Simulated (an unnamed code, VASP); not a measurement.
**SbAsF2: VASP beside the unnamed code**

```
CELL_PARAMETERS angstrom
4.11451 0.00000 0.00000
0.00000 4.11451 0.00000
0.00000 0.00000 5.79701
ATOMIC_POSITIONS crystal
Sb 0.00000 0.00000 0.00000
As 0.50000 0.50000 0.50000
F 0.00000 0.50000 0.23337
F 0.50000 0.00000 0.76663
```

Change from the starting cell: species swapped into the AlInSb2 type (P-4m2, No. 115).

Alike in both runs: task relaxation of cell and atoms; functional PBE; k mesh 4 × 4 × 4; occupations gaussian, width 0.1 eV; no spin polarisation.

|  | VASP | unnamed code |
| --- | --- | --- |
| version | VASP 6.6.1 | unnamed code |
| potentials or method | VASP PAW PBE potentials, release 64 (Sb_d_GW, As_d, F) | scalar-relativistic, plane waves, PAW |
| plane-wave cutoff (eV) | 700 | 420 |
| valence electrons in the cell | 44 | 44 |

```csv
,VASP,unnamed code,unnamed code less VASP
"gap on the k mesh at the Fermi level, each at its own relaxed structure (eV)",none,none,-
relaxed volume (Å³/atom),18.04,18.14,+0.105
relaxed length of the cell vector where the two differ most in proportion (Å),3.269,3.304,+0.0348
```

A gap of «none» marks a metal or a gap that the smearing closes.

The k mesh is coarse, so the values compare programs but aren't converged. Neither program's run includes spin-orbit coupling. Noted on VASP's run: the volume moved by over 15 %.

Time and hardware:

|  | VASP | unnamed code |
| --- | --- | --- |
| wall time | not given | 98 s |
| run on | 1 core | 1 thread |
| processor | Intel Xeon Platinum 8259CL (Skylake/Cascade Lake) | Arm Neoverse V2 |
| launch command | `mpirun -np 1 vasp_std > vasp.out` | `dft run input.yaml --threads 1 --pin off --max-ram 2560MiB --backend cpu --events-out ev --progress --plain --runs-dir out` |

Each run was timed once on a shared host, so it is rough. The unnamed code's time covers its whole relaxation, of 23 steps. The unnamed code was a development build.
